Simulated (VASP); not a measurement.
Here is a VASP 6.6.1 calculation.

INCAR

```
PREC = Accurate
ENCUT = 520
EDIFF = 1E-7
ISMEAR = 0
SIGMA = 0.2
LREAL = False
LASPH = True
NELM = 60
ALGO = Normal
ISIF = 2
LWAVE = False
LCHARG = False
GGA = PE
NBANDS = 28
```

KPOINTS

```
regular mesh
0
Gamma
  4 4 4
```

POSCAR

```
Al3SiSe4
1.0
    5.4816455394      0.0012604447     -0.0000137379
    0.0012343428      5.4813170023      0.0002341213
   -2.7415060659     -2.7410945190      5.4470589542
Al Si Se
3 1 4
Direct
    0.2500129412      0.7499513782      0.5000636237
   -0.0000799196      0.0000548127      1.0001551497
    0.7499318202      0.2499277551      0.4999068277
    0.5000981978      0.4998621705      0.0001101165
   -0.0000321395      0.4998936271     -0.0000310436
    0.7483335806      0.7483637747      0.4965136098
    0.5000265969      0.0002133720     -0.0000035006
    0.2517089224      0.2517331097      0.5032852170
```

Potentials or basis: VASP PAW PBE potentials, release 64 (Al, Si, Se).

Command:

```console
$ cat potpaw_PBE.64/Al/POTCAR potpaw_PBE.64/Si/POTCAR potpaw_PBE.64/Se/POTCAR > POTCAR
$ mpirun -np 1 vasp_std > vasp.out
```

Task: What does it give for the band gap on the k mesh?

Result: Zero (an odd number of electrons rules out a gap without spin polarisation).

Task: Estimate the pressure.

Result: 0.0 GPa.

Forces on the atoms (eV/Å):
```
Al   0.000  0.001 -0.002
Al   0.001  0.000 -0.001
Al   0.000  0.000  0.002
Si   0.000  0.001  0.000
Se   0.001  0.001  0.000
Se  -0.001 -0.001  0.000
Se   0.000 -0.001  0.000
Se  -0.001 -0.001  0.002
```

Caveat: an odd number of electrons without spin polarisation forces a metal; a magnetic or distorted state may lie lower.

Time and hardware: the PBE single point behind this (8 atoms in its input) took 2.4 min (wall time) on one MPI rank of Intel Xeon 6975P-C (Granite Rapids). The host was shared with other jobs.
